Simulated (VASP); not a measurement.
A run of VASP 6.6.1 is set up as follows.

INCAR

```
SYSTEM = TaWC2
PREC     = Accurate       ! precision mode
ENCUT    = 700            ! plane-wave cutoff, eV
EDIFF    = 1E-6           ! SCF threshold, eV
ISMEAR   = -1             ! smearing method
SIGMA    = 0.05           ! smearing width, eV
LREAL    = .FALSE.        ! projectors in reciprocal space
LASPH    = .TRUE.         ! aspherical terms in the spheres
NELM     = 120            ! most SCF steps
ALGO     = Normal         ! electronic algorithm
ISIF     = 2              ! what is computed and relaxed
LWAVE    = .FALSE.        ! write WAVECAR
LCHARG   = .TRUE.         ! write CHGCAR
GGA      = PE             ! functional
LELF     = .TRUE.         ! ELF
LVHAR    = .TRUE.       
NBANDS   = 26             ! bands
GGA_COMPAT= .FALSE.
```

Contents of KPOINTS:

```
Automatic mesh
0
G
  10 10 10
  0 0 0
```

The input POSCAR:

```
TaWC2
1.0
    1.6026836620      0.9253098436      5.2016768326
   -1.6026836620      0.9253098436      5.2016768326
    0.0000000000     -1.8506196874      5.2016768326
W Ta C
1 1 2
Direct
    0.0000000000      0.0000000000      0.0000000000
    0.5000000000      0.5000000000      0.5000000000
    0.2509330000      0.2509330000      0.2509330000
    0.7490670000      0.7490670000      0.7490670000
```

Potentials or basis: VASP PAW PBE potentials, release 64 (W_sv, Ta_sv_GW, C).

The run is started by

```bash
$ cat potpaw_PBE.64/W_sv/POTCAR potpaw_PBE.64/Ta_sv_GW/POTCAR potpaw_PBE.64/C/POTCAR > POTCAR
$ mpirun -np 1 vasp_std > vasp.out
```

Task: What does it give for the pressure?

Result: -19.5 GPa.

Task: Predict the band gap on the k mesh.

Result: Zero (an odd number of electrons rules out a gap without spin polarisation).

Task: What does it give for the largest force?

Result: 0.025 eV/Å.

Stress tensor (GPa, compression positive):
```
-19.56   0.00   0.00
  0.00 -19.56   0.00
  0.00   0.00 -19.47
```

Caveat: the cell stands under tension; spin-orbit coupling is left out, which moves the levels of the heavy elements; an odd number of electrons without spin polarisation forces a metal; a magnetic or distorted state may lie lower.

Timing: the PBE single point behind this (4 atoms in its input) took 11 min of wall time on one MPI rank of AMD EPYC 7R13 (Zen 3). The host was shared with other jobs, which can slow a run.
